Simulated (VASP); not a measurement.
Set up this calculation in VASP 6.6.1, as the native input.

* Task: single point
* Functional: PBE
* Potentials or basis: VASP PAW PBE potentials, release 64 (Tl_d, I, Cl)
* Cutoff: 520 eV
* k mesh: 6 × 6 × 4
* Occupations: gaussian, width 0.02 eV
* Spin: no spin polarisation
* Dipole correction: no
* Further INCAR settings: ALGO = Normal; EDIFF = 1e-06; NBANDS = 39

The structure of Tl3ICl2 lies in POSCAR:

```
Tl3ICl2
1.0
    4.7515953453      0.0000000000      0.0000000000
   -2.3757976727      4.1150022776      0.0000000000
    0.0000000000      0.0000000000     11.6627917978
Tl I Cl
3 1 2
Direct
    0.3333333333      0.6666666667      0.3097027516
    0.6666666667      0.3333333333      0.6902972484
    0.0000000000      0.0000000000      0.0000000000
    0.0000000000      0.0000000000      0.5000000000
    0.3333333333      0.6666666667      0.8444476223
    0.6666666667      0.3333333333      0.1555523777
```

The cell was generated, and may not be a known phase.

One way to write it, as run:

INCAR

```
SYSTEM = Tl3ICl2
PREC     = Accurate       ! precision mode
ENCUT    = 520            ! plane-wave cutoff, eV
EDIFF    = 1E-6           ! SCF threshold, eV
ISMEAR   = 0              ! smearing method
SIGMA    = 0.02           ! smearing width, eV
LREAL    = .False.        ! projectors in reciprocal space
LASPH    = .True.         ! aspherical terms in the spheres
NELM     = 100            ! most SCF steps
ALGO     = Normal         ! electronic algorithm
ISIF     = 2              ! what is computed and relaxed
LWAVE    = .False.        ! write WAVECAR
LCHARG   = .False.        ! write CHGCAR
GGA      = PE             ! functional
NBANDS   = 39             ! bands
```

KPOINTS

```
regular mesh
0
Gamma
  6 6 4
  0 0 0
```

Potentials or basis: VASP PAW PBE potentials, release 64 (Tl_d, I, Cl).

Run with:

```sh
$ cat potpaw_PBE.64/Tl_d/POTCAR potpaw_PBE.64/I/POTCAR potpaw_PBE.64/Cl/POTCAR > POTCAR
$ mpirun -np 1 vasp_std > vasp.out
```

It gave:

```
Pressure               : -0.1 GPa
Band gap on the k mesh : 2.28 eV (least direct gap 2.35 eV)
```

Caveat: spin-orbit coupling is left out, which moves the levels of the heavy elements.

Wall time 2.8 min on 1 thread of Oxide Virtual Turin-like Processor (shared host), peak memory 0.4 GiB.
